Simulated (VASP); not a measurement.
Write the native input for VASP 6.6.1 that does the following.

- Task: single point
- Functional: PBE
- Potentials or basis: VASP PAW PBE potentials, release 64 (Li_sv, Rh_pv)
- Cutoff: 520 eV
- k mesh: 6 × 6 × 6
- Occupations: gaussian, width 0.1 eV
- Spin: no spin polarisation
- Dipole correction: no
- Further INCAR settings: ALGO = Fast; EDIFF = 1e-06; NBANDS = 30

The structure of Li2Rh lies in POSCAR:

```
Li2Rh
1.0
    0.0000000000      3.7923364643      4.3738999885
    2.3621667737      0.0000000000      4.3738999885
    2.3621667737      3.7923364643      0.0000000000
Li Rh
4 2
Direct
    0.0824057339      0.4175942661      0.0824057339
    0.4175942661      0.0824057339      0.4175942661
    0.1675942661      0.8324057339      0.1675942661
    0.8324057339      0.1675942661      0.8324057339
    0.7500000000      0.7500000000      0.7500000000
    0.5000000000      0.5000000000      0.5000000000
```

These files were run (other wordings do the same):

INCAR

```
SYSTEM = Li2Rh
PREC = Accurate
ENCUT = 520
EDIFF = 1E-6
ISMEAR = 0
SIGMA = 0.1
LREAL = .False.
LASPH = .True.
NELM = 80
ALGO = Fast
ISIF = 2
LWAVE = .False.
LCHARG = .False.
GGA = PE
NBANDS = 30
```

KPOINTS

```
regular mesh
0
Gamma
  6 6 6
  0 0 0
```

Potentials or basis: VASP PAW PBE potentials, release 64 (Li_sv, Rh_pv).

Launch:

```bash
$ cat potpaw_PBE.64/Li_sv/POTCAR potpaw_PBE.64/Rh_pv/POTCAR > POTCAR
$ mpirun -np 1 vasp_std > vasp.out
```

Results of the run:

- Largest force: 0.016 eV/Å
- Band gap on the k mesh: zero (bands 21 and 22 overlap by 0.46 eV)

It took 2.6 min on 1 thread of AMD EPYC 9R45 96-Core Processor (Zen 5), on a shared host, peak memory 0.25 GiB.
